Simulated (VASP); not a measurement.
Write the native input for VASP 6.6.1 that does the following.

| Property | Result |
| --- | --- |
| Task | single point |
| Functional | PBE |
| Potentials or basis | VASP PAW PBE potentials, release 64 (Hg, H) |
| Cutoff | 500 eV |
| k mesh | 8 × 8 × 4 |
| Occupations | gaussian, width 0.1 eV |
| Spin | no spin polarisation |
| Dipole correction | no |
| Further INCAR settings | ALGO = Normal; EDIFF = 1e-06; NBANDS = 25 |

The structure of HgH3 lies in POSCAR:

```
HgH3
1.0
   -3.3014021301      0.0000000000      0.0000000000
    0.0000000000      0.0000000000     -3.3014021301
    0.0000000000     -6.6028042603      0.0000000000
Hg H
2 6
Direct
    0.0000000000      0.0000000000      1.0000000000
    1.0000000000      0.0000000000      0.5000000000
    1.0000000000      0.5000000000      0.7500000000
    1.0000000000      0.5000000000      0.2500000000
    0.5000000000      0.5000000000      0.5000000000
    0.5000000000      0.5000000000      1.0000000000
    0.5000000000      1.0000000000      0.7500000000
    0.5000000000      1.0000000000      0.2500000000
```

One way to write it, as run:

INCAR

```
  PREC = Accurate
  ENCUT = 500
  EDIFF = 1E-6
  ISMEAR = 0
  SIGMA = 0.1
  LREAL = False
  LASPH = True
  NELM = 120
  ALGO = Normal
  ISIF = 2
  LWAVE = False
  LCHARG = False
  GGA = PE
  NBANDS = 25
  GGA_COMPAT = False
```

KPOINTS

```
regular mesh
0
Gamma
  8 8 4
```

Potentials or basis: VASP PAW PBE potentials, release 64 (Hg, H).

Launch:

```console
$ cat potpaw_PBE.64/Hg/POTCAR potpaw_PBE.64/H/POTCAR > POTCAR
$ mpirun -np 1 vasp_std > vasp.out
```

Results of the run:

```json
{"Pressure": "0.0 GPa", "Band gap on the k mesh": "zero (bands 15 and 16 overlap by 2.72 eV)"}
```

Caveat: spin-orbit coupling is left out, which moves the levels of the heavy elements.

Run time: 39 s on 1 thread of Intel Xeon 8481C (shared host), peak memory 0.21 GiB.
